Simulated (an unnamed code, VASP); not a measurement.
Two plane-wave programs on RbGe2Sb3

```xyz
6
Lattice="6.9497 0.0000 0.0000 -3.4748 6.0186 0.0000 0.0000 0.0000 4.4125" Properties=species:S:1:pos:R:3 pbc="T T T"
Rb    0.0000    0.0000    0.0000
Ge    0.0000    4.0124    0.0000
Ge    3.4748    2.0062    0.0000
Sb    3.4748    0.0000    2.2063
Sb    1.7374    3.0093    2.2063
Sb   -1.7374    3.0093    2.2063
```

Alike in both runs: functional PBE; k mesh 6 × 6 × 10; occupations gaussian, width 0.1 eV; no spin polarisation.

The unnamed code relaxed the structure, and its values are those at the end. VASP's run is a single point on that final structure, the one shown.

```csv
,VASP,unnamed code
version,VASP 6.6.1,unnamed code
potentials or method,"VASP PAW PBE potentials, release 64 (Rb_sv, Ge_d, Sb)","scalar-relativistic, plane waves, PAW"
plane-wave cutoff (eV),520,420
valence electrons in the cell,52,82
```

|  | VASP | unnamed code | unnamed code less VASP |
| --- | --- | --- | --- |
| gap on the k mesh at the Fermi level (eV) | none | none | - |
| pressure (GPa) | 0.0 | 0.0 | +0.02 |

A gap of «none» marks a metal or a gap that the smearing closes. The functional is the same, so the differences come from potentials, cutoffs and numerics. VASP's potentials hold 52 valence electrons a cell and the unnamed code's 82, so a difference there can come from the potentials and not from the codes.

Neither program's run includes spin-orbit coupling.

Time and hardware:

|  | unnamed code | VASP |
| --- | --- | --- |
| wall time | 102 s | not given |
| run on | 1 thread | 1 core |
| processor | Intel Xeon 6975P-C (Granite Rapids) | Intel Xeon 6975P-C (Granite Rapids) |
| launch command | `dft run input.yaml --threads 1 --pin off --max-ram 2560MiB --backend cpu --events-out ev --progress --plain --runs-dir out` | `mpirun -np 1 vasp_std > vasp.out` |

Each run was timed once on a shared host, so it is rough. The unnamed code's time covers its whole relaxation, of 8 steps. The unnamed code was a development build. These times show the scale of the cost.
